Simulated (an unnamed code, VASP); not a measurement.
## GaSb in VASP and in the unnamed code

```
Ga Sb
1.0
     4.34917    0.00000    0.00000
    -2.17458    3.76649    0.00000
     0.00000    0.00000   18.91029
Ga Sb
2 2
Direct
  0.33333 0.66667 0.27525
  0.50000 0.00000 0.53993
  0.66667 0.33333 0.23797
  0.83333 0.66667 0.50264
```

Alike in both runs: task single point; functional PBE; dispersion D3(BJ); k mesh 6 × 6 × 1; occupations gaussian, width 0.05 eV; no spin polarisation.

|  | VASP | unnamed code |
| --- | --- | --- |
| version | VASP 6.6.1 | unnamed code |
| potentials or method | VASP PAW PBE potentials, release 64 (Ga_d, Sb), cutoff 400 eV | scalar-relativistic, plane waves, PAW |
| valence electrons in the cell | 36 | 56 |

|  | VASP | unnamed code | unnamed code less VASP |
| --- | --- | --- | --- |
| gap on the k mesh at the Fermi level (eV) | 0.45 | 0.47 | +0.019 |
| least direct gap on the mesh (eV) | 0.45 | 0.47 | +0.019 |
| rms of the force components (eV/Å) | 0.044 | 0.038 | -0.0053 |

VASP's potentials hold 36 valence electrons a cell and the unnamed code's 56, so a difference there can come from the potentials and not from the codes.

Neither program's run includes spin-orbit coupling.

Cost of the runs:

|  | VASP | unnamed code |
| --- | --- | --- |
| wall time | not given | 14 s |
| run on | 1 core | 1 thread |
| processor | Intel Xeon Platinum 8259CL (Skylake/Cascade Lake) | Arm Neoverse V2 |
| launch command | `mpirun -np 1 vasp_std > vasp.out` | `dft run input.yaml --threads 1 --pin off --max-ram 3072MiB --backend cpu --events-out ev --progress --plain --runs-dir out` |

Each time is that of a single run on a host shared with other jobs, which can slow it. A run may also have computed things that aren't shown. The unnamed code was a development build.
